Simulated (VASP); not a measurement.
# Ti4Pt3 (Pm-3m) in VASP: single point with PBE

Aim: the single point of Ti4Pt3 with PBE.

Program: VASP 6.6.1. These are calculated values, not measurements. Logs are shortened: lines on timing, memory, paths and dates and some standing lists are left out, and cuts for length are marked.

**1. The cell of the first run**

It takes space group Pm-3m (No. 221, cubic). Conventional cell: a = 4.977 Å, b = 4.977 Å, c = 4.977 Å, α = 90.00°, β = 90.00°, γ = 90.00°. Ti (site symmetry 4/mmm) has 2 Ti at 2.49 Å and 4 Pt at 2.49 Å within 3.3 Å. Within 3.3 Å of Ti (site symmetry m-3m) lie 6 Ti at 2.49 Å. Pt (site symmetry 4/mmm) has 4 Ti at 2.49 Å within 3.3 Å.

The cell was generated, and may not be a known phase.

**2. Single point, PBE**

Contents of INCAR:

```
PREC = Accurate
ENCUT = 500
EDIFF = 1E-6
ISMEAR = 0
SIGMA = 0.1
LREAL = F
LASPH = T
NELM = 120
ALGO = Normal
ISIF = 2
LWAVE = F
LCHARG = F
GGA = PE
NBANDS = 48
GGA_COMPAT = F
```

Contents of KPOINTS:

```
regular mesh
0
Gamma
  4 4 4
```

Contents of POSCAR:

```
Ti4Pt3
1.0
    4.9773012500      0.0000000000      0.0000000000
    0.0000000000      4.9773012500      0.0000000000
    0.0000000000      0.0000000000      4.9773012500
Ti Pt
4 3
Direct
    0.5000000000      0.0000000000      0.0000000000
    0.0000000000      0.5000000000      0.0000000000
    0.0000000000      0.0000000000      0.5000000000
    0.0000000000      0.0000000000      0.0000000000
    0.0000000000      0.5000000000      0.5000000000
    0.5000000000      0.0000000000      0.5000000000
    0.5000000000      0.5000000000      0.0000000000
```

Potentials or basis: VASP PAW PBE potentials, release 64 (Ti_sv, Pt).

Command:

```console
$ cat potpaw_PBE.64/Ti_sv/POTCAR potpaw_PBE.64/Pt/POTCAR > POTCAR
$ mpirun -np 1 vasp_std > vasp.out
```

OUTCAR:

```text
PREC = Accurate
   ENCUT = 500
   EDIFF = 1E-6
   ISMEAR = 0
   LREAL = F
   LASPH = T
   NELM = 120
   ISIF = 2
   GGA = PE

 ion  position               nearest neighbor table
   1  0.500  0.000  0.000-   4 2.49   6 2.49   7 2.49   6 2.49   7 2.49   4 2.49
   2  0.000  0.500  0.000-   4 2.49   5 2.49   7 2.49   5 2.49   4 2.49   7 2.49
   3  0.000  0.000  0.500-   4 2.49   5 2.49   6 2.49   4 2.49   5 2.49   6 2.49
   4  0.000  0.000  0.000-   1 2.49   2 2.49   3 2.49   3 2.49   2 2.49   1 2.49
   5  0.000  0.500  0.500-   2 2.49   3 2.49   2 2.49   3 2.49
   6  0.500  0.000  0.500-   1 2.49   3 2.49   1 2.49   3 2.49
   7  0.500  0.500  0.000-   1 2.49   2 2.49   1 2.49   2 2.49

  LATTYP: Found a simple cubic cell.
 ALAT       =     4.9773012500

  Lattice vectors:

 A1 = (   4.9773012500,   0.0000000000,   0.0000000000)
 A2 = (   0.0000000000,   4.9773012500,   0.0000000000)
 A3 = (   0.0000000000,   0.0000000000,   4.9773012500)

Analysis of symmetry for initial positions (statically):
=====================================================================
 Subroutine PRICEL returns:
 Original cell was already a primitive cell.

 Routine SETGRP: Setting up the symmetry group for a
 simple cubic supercell.

 Subroutine GETGRP returns: Found 48 space group operations
 (whereof 48 operations were pure point group operations)
 out of a pool of 48 trial point group operations.

The static configuration has the point symmetry O_h .

Analysis of symmetry for dynamics (positions and initial velocities):
=====================================================================
 Subroutine PRICEL returns:
 Original cell was already a primitive cell.

 Routine SETGRP: Setting up the symmetry group for a
 simple cubic supercell.

 Subroutine GETGRP returns: Found 48 space group operations
 (whereof 48 operations were pure point group operations)
 out of a pool of 48 trial point group operations.

The dynamic configuration has the point symmetry O_h .

 Subroutine INISYM returns: Found 48 space group operations
 (whereof 48 operations are pure point group operations),
 and found     1 'primitive' translations

----------------------------------------------------------------------------------------

                                     Primitive cell

  volume of cell :     123.3053

  direct lattice vectors                    reciprocal lattice vectors
     4.977301250  0.000000000  0.000000000     0.200912091  0.000000000  0.000000000
     0.000000000  4.977301250  0.000000000     0.000000000  0.200912091  0.000000000
     0.000000000  0.000000000  4.977301250     0.000000000  0.000000000  0.200912091

  length of vectors
     4.977301250  4.977301250  4.977301250     0.200912091  0.200912091  0.200912091

  position of ions in fractional coordinates (direct lattice)
     0.500000000  0.000000000  0.000000000
     0.000000000  0.500000000  0.000000000
     0.000000000  0.000000000  0.500000000
     0.000000000  0.000000000  0.000000000
     0.000000000  0.500000000  0.500000000
     0.500000000  0.000000000  0.500000000
     0.500000000  0.500000000  0.000000000

  ion indices of the primitive-cell ions
   primitive index   ion index
                 1           1
                 2           2
                 3           3
                 4           4
                 5           5
                 6           6
                 7           7

----------------------------------------------------------------------------------------

 KPOINTS: regular mesh

Automatic generation of k-mesh.
 Grid dimensions read from file:
 generate k-points for:    4    4    4

 Generating k-lattice:

  Cartesian coordinates                     Fractional coordinates (reciprocal lattice)
     0.050228023  0.000000000  0.000000000     0.250000000  0.000000000  0.000000000
     0.000000000  0.050228023  0.000000000     0.000000000  0.250000000  0.000000000
     0.000000000  0.000000000  0.050228023     0.000000000  0.000000000  0.250000000

  Length of vectors
     0.050228023  0.050228023  0.050228023

  Shift w.r.t. Gamma in fractional coordinates (k-lattice)
     0.000000000  0.000000000  0.000000000

 Subroutine IBZKPT returns following result:
 ===========================================

 Found     10 irreducible k-points:

 Following reciprocal coordinates:
            Coordinates               Weight
  0.000000  0.000000  0.000000      1.000000
  0.250000  0.000000  0.000000      6.000000
  0.500000  0.000000  0.000000      3.000000
  0.250000  0.250000  0.000000     12.000000
  0.500000  0.250000  0.000000     12.000000
  0.500000  0.500000  0.000000      3.000000
  0.250000  0.250000  0.250000      8.000000
  0.500000  0.250000  0.250000     12.000000
  0.500000  0.500000  0.250000      6.000000
  0.500000  0.500000  0.500000      1.000000
   k-points           NKPTS =     10   k-points in BZ     NKDIM =     10   number of bands    NBANDS=     48
   number of dos      NEDOS =    301   number of ions     NIONS =      7
   total plane-waves  NPLWV =  46656
   dimension x,y,z NGX =    36 NGY =   36 NGZ =   36
   dimension x,y,z NGXF=    72 NGYF=   72 NGZF=   72
   ions per type =               4   3
   NGX,Y,Z   is equivalent  to a cutoff of  12.02, 12.02, 12.02 a.u.
   NGXF,Y,Z  is equivalent  to a cutoff of  24.05, 24.05, 24.05 a.u.
 SYSTEM =  unknown system
   PREC   = accura    normal or accurate (medium, high low for compatibility)
   ISTART =      0    job   : 0-new  1-cont  2-samecut
   ICHARG =      2    charge: 1-file 2-atom 10-const
   ISPIN  =      1    spin polarized calculation?
   LNONCOLLINEAR =      F non collinear calculations
   LSORBIT =      F    spin-orbit coupling
   LASPH  =      T    aspherical Exc in radial PAW
   ENCUT  =  500.0 eV  36.75 Ry    6.06 a.u.   9.07  9.07  9.07*2*pi/ulx,y,z
   NELM   =    120;   NELMIN=  2; NELMDL= -5     # of ELM steps
   EDIFF  = 0.1E-05   stopping-criterion for ELM
   LREAL  =      F    real-space projection
   EDIFFG = 0.1E-04   stopping-criterion for IOM
   NSW    =      0    number of steps for IOM
   IBRION =     -1    ionic relax: 0-MD 1-quasi-New 2-CG
   NFREE  =      0    steps in history (QN), initial steepest desc. (CG)
   ISIF   =      2    stress and relaxation
   ISYM   =      2    0-nonsym 1-usesym 2-fastsym
   POTIM  = 0.5000    time-step for ionic-motion
   TEBEG  =    0.0;   TEEND  =   0.0 temperature during run
   PSTRESS=    0.0 pullay stress
   NELECT =      78.0000    total number of electrons
   NUPDOWN=      -1.0000    fix difference up-down
   EMIN   =  10.00;   EMAX   =-10.00  energy-range for DOS
   EFERMI =   0.00;   METHOD = LEGACY
   ISMEAR =     0;   SIGMA  =   0.10  broadening in eV -4-tet -1-fermi 0-gaus
   EFERMI_NEDOS =   21; number of points for ismear=-14 and -15
   IALGO  =     38    algorithm
   IMIX   =      4    mixing-type and parameters
     AMIX     =   0.40;   BMIX     =  1.00
     AMIX_MAG =   1.60;   BMIX_MAG =  1.00
  volume/ion in A,a.u.               =      17.62       118.87
  Fermi-wavevector in a.u.,A,eV,Ry     =   1.405333  2.655693 26.870956  1.974960
  Thomas-Fermi vector in A             =   2.527804
   LORBIT       =      0    0 simple, 1 ext, 2 COOP (PROOUT), +10 PAW based schemes
   GGA     = PE    functional components
   LHFCALC =     F    Hartree Fock is set to
   AEXX    =    0.0000 exact exchange contribution
   IVDW    =     0    specifies the selected vdW correction
   LEPSILON=     F    determine dielectric tensor
   LRPA    =     F    only Hartree local field effects (RPA)
 non-spin polarized calculation
 Gauss-broadening in eV      SIGMA  =   0.10
  energy-cutoff  :      500.00
  volume of cell :      123.31
 maximum number of plane-waves:      3178
   NGX = 19   NGY = 19   NGZ = 19

 number of electron      78.0000029 magnetization

 Free energy of the ion-electron system (eV)
  ---------------------------------------------------
  ext. energy  EPLUGINS =         0.00000000
  ---------------------------------------------------
  free energy    TOTEN  =       -46.78769385 eV

  energy without entropy =      -46.70582768  energy(sigma->0) =      -46.74676076

 E-fermi :   8.1049     XC(G=0): -11.6993

 val. band max:        8.0933973596   @ k =   0.5000   0.5000   0.5000
 cond. band min:       8.1301382739   @ k =   0.5000   0.0000   0.0000
 fundamental gap:      0.0367409143
 Fermi energy:         8.1048523578

 k-point     1 :       0.0000    0.0000    0.0000
  band No.  band energies     occupation
      1     -48.7033      2.00000
      2     -48.6553      2.00000
      3     -48.6553      2.00000
      4     -47.7398      2.00000
      5     -25.2745      2.00000
      6     -25.2745      2.00000
[... 40 lines left out ...]
     47      10.8529      0.00000
     48      10.8529      0.00000

 k-point     2 :       0.2500    0.0000    0.0000
  band No.  band energies     occupation
      1     -48.6952      2.00000
      2     -48.6567      2.00000
      3     -48.6540      2.00000
      4     -47.7467      2.00000
      5     -25.2681      2.00000
      6     -25.2681      2.00000
[... 40 lines left out ...]
     47      10.6611      0.00000
     48      10.8663      0.00000

 k-point     3 :       0.5000    0.0000    0.0000
  band No.  band energies     occupation
      1     -48.6855      2.00000
      2     -48.6597      2.00000
      3     -48.6528      2.00000
      4     -47.7538      2.00000
      5     -25.2615      2.00000
      6     -25.2615      2.00000
[... 346 lines left out ...]
     47       9.8203      0.00000
     48       9.8544      0.00000

 k-point    10 :       0.5000    0.5000    0.5000
  band No.  band energies     occupation
      1     -48.6548      2.00000
      2     -48.6548      2.00000
      3     -48.6548      2.00000
      4     -47.7832      2.00000
      5     -25.0601      2.00000
      6     -25.0601      2.00000
[... 40 lines left out ...]
     47       9.7064      0.00000
     48       9.7155      0.00000

------------------------ aborting loop because EDIFF is reached ----------------------------------------

  FORCE on cell =-STRESS in cart. coord.  units (eV):
  Direction    XX          YY          ZZ          XY          YZ          ZX
  --------------------------------------------------------------------------------------
  -------------------------------------------------------------------------------------
  Total        9.0193093      9.0193093      9.0193093      0.0000000     -0.0000000      0.0000000
  in kB      117.1931108    117.1931108    117.1931108      0.0000000     -0.0000000      0.0000000
  external PRESSURE =     117.1931108 kB  Pullay stress =       0.0000000 kB

 VOLUME and BASIS-vectors are now :
 -----------------------------------------------------------------------------
  energy-cutoff  :      500.00
  volume of cell :      123.31
      direct lattice vectors                 reciprocal lattice vectors
     4.977301250  0.000000000  0.000000000     0.200912091  0.000000000  0.000000000
     0.000000000  4.977301250  0.000000000     0.000000000  0.200912091  0.000000000
     0.000000000  0.000000000  4.977301250     0.000000000  0.000000000  0.200912091

 POSITION                                       TOTAL-FORCE (eV/Angst)
 -----------------------------------------------------------------------------------
      2.48865      0.00000      0.00000         0.000000      0.000000      0.000000
      0.00000      2.48865      0.00000         0.000000      0.000000      0.000000
      0.00000      0.00000      2.48865         0.000000      0.000000      0.000000
      0.00000      0.00000      0.00000         0.000000      0.000000      0.000000
      0.00000      2.48865      2.48865         0.000000      0.000000      0.000000
      2.48865      0.00000      2.48865         0.000000      0.000000      0.000000
      2.48865      2.48865      0.00000         0.000000      0.000000      0.000000
 -----------------------------------------------------------------------------------
    total drift:                                0.000000     -0.000000     -0.000000

  FREE ENERGIE OF THE ION-ELECTRON SYSTEM (eV)
  ---------------------------------------------------
  free  energy   TOTEN  =       -46.7876938456 eV

  energy  without entropy=      -46.7058276785  energy(sigma->0) =      -46.74676076
```

Wall time 65 s (1 thread of Intel Xeon 8481C, shared host); peak memory 0.22 GiB.

Results:

```yaml
Free_energy: -46.7877 eV
Pressure: 11.7 GPa
Band_gap_on_the_k_mesh: zero (bands 39 and 40 overlap by 0.35 eV)
```

Levels at points of the mesh, in eV from the Fermi level:
```tsv
k point	band 36	band 37	band 38	band 39	band 40	band 41	band 42	band 43
(0.00, 0.00, 0.00)	-0.01	-0.01	0.21	0.21	0.21	0.55	0.55	0.55
(0.50, 0.00, 0.00)	-1.02	-1.02	0.03	0.10	0.49	0.57	1.08	1.83
(0.50, 0.50, 0.00)	-0.91	-0.91	-0.23	-0.14	-0.14	0.20	0.82	0.85
(0.50, 0.50, 0.50)	-0.27	-0.27	-0.27	-0.01	-0.01	-0.01	0.76	0.76
```

Caveat: the cell stands under pressure; spin-orbit coupling is left out, which moves the levels of the heavy elements.

The gap in the log of VASP goes by the Fermi energy; the results here count the filled bands.